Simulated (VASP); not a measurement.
Write the native input for VASP 6.6.1 that does the following.

```
Task                   : single point
Functional             : PBEsol
Potentials or basis    : VASP PAW PBE potentials, release 64 (Hg, Te)
Cutoff                 : 500 eV
k mesh                 : 12 × 12 × 12
Occupations            : gaussian, width 0.1 eV
Spin                   : no spin polarisation
Dipole correction      : no
Further INCAR settings : ALGO = Normal; EDIFF = 1e-06; NBANDS = 16
```

The structure of HgTe lies in POSCAR:

```
HgTe
1.0
    0.0000000000      3.2546704997      3.2546704997
    3.2546704997      0.0000000000      3.2546704997
    3.2546704997      3.2546704997      0.0000000000
Hg Te
1 1
Direct
    0.0000000000      0.0000000000      0.0000000000
    0.7500000000      0.7500000000      0.7500000000
```

One way to write it, as run:

INCAR

```
SYSTEM = HgTe
ALGO = Normal ; EDIFF = 1E-6
ENCUT = 500 ; GGA = PS
GGA_COMPAT = .False. ; ISIF = 2
ISMEAR = 0 ; LASPH = .True.
LCHARG = .True. ; LELF = .True.
LREAL = .False. ; LVHAR = .True.
LWAVE = .False. ; NBANDS = 16
NELM = 120 ; PREC = Accurate
SIGMA = 0.1
```

KPOINTS

```
k-points
0
Gamma
  12 12 12
  0 0 0
```

Potentials or basis: VASP PAW PBE potentials, release 64 (Hg, Te).

Launch:

```sh
$ cat potpaw_PBE.64/Hg/POTCAR potpaw_PBE.64/Te/POTCAR > POTCAR
$ mpirun -np 1 vasp_std > vasp.out
```

Results of the run:

The pressure is 0.1 GPa and the band gap on the k mesh is zero (filled and empty bands touch).

Caveat: semilocal functionals underestimate gaps, and a narrow one can read as zero; the PAW data sets were made with another functional, which shifts forces and pressure a little; spin-orbit coupling is left out, which moves the levels of the heavy elements.

It took 65 s on 1 thread of Intel(R) Xeon(R) Processor (Emerald Rapids), with other jobs on the host, peak memory 0.25 GiB.
